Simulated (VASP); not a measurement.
A run of VASP 6.6.1:

File INCAR:

```
SYSTEM = TiSe2
  PREC = Accurate
  ENCUT = 500
  EDIFF = 1E-7
  ISMEAR = 0
  SIGMA = 0.1
  LREAL = .False.
  LASPH = .True.
  NELM = 120
  ALGO = Normal
  ISIF = 3
  LWAVE = .False.
  LCHARG = .False.
  GGA = PE
  IVDW = 12
  IBRION = 2
  NSW = 100
  EDIFFG = -0.005
  GGA_COMPAT = .False.
  NELMIN = 4
```

The input KPOINTS:

```
Automatic mesh
0
Gamma
  15 15 8
  0 0 0
```

File POSCAR:

```
TiSe2
1.0
    3.5330000000      0.0000000000      0.0000000000
   -1.7665000000      3.0596677516      0.0000000000
    0.0000000000      0.0000000000      5.9950000000
Ti Se
1 2
Direct
    0.0000000000      0.0000000000      0.0000000000
    0.3333333333      0.6666666667      0.2500000000
    0.6666666667      0.3333333333      0.7500000000
```

Potentials or basis: VASP PAW PBE potentials, release 64 (Ti_sv, Se).

Run with:

```console
$ cat potpaw_PBE.64/Ti_sv/POTCAR potpaw_PBE.64/Se/POTCAR > POTCAR
$ mpirun -np 1 vasp_std > vasp.out
```

Hardware: 1 thread of Oxide Virtual Turin-like Processor, with other jobs on the host.

How long does it take, and how much memory?

Run time: 55 min on 1 thread of Oxide Virtual Turin-like Processor (shared host), peak memory 0.33 GiB. Counts: scf iterations 139, k points 192, ion steps 15.
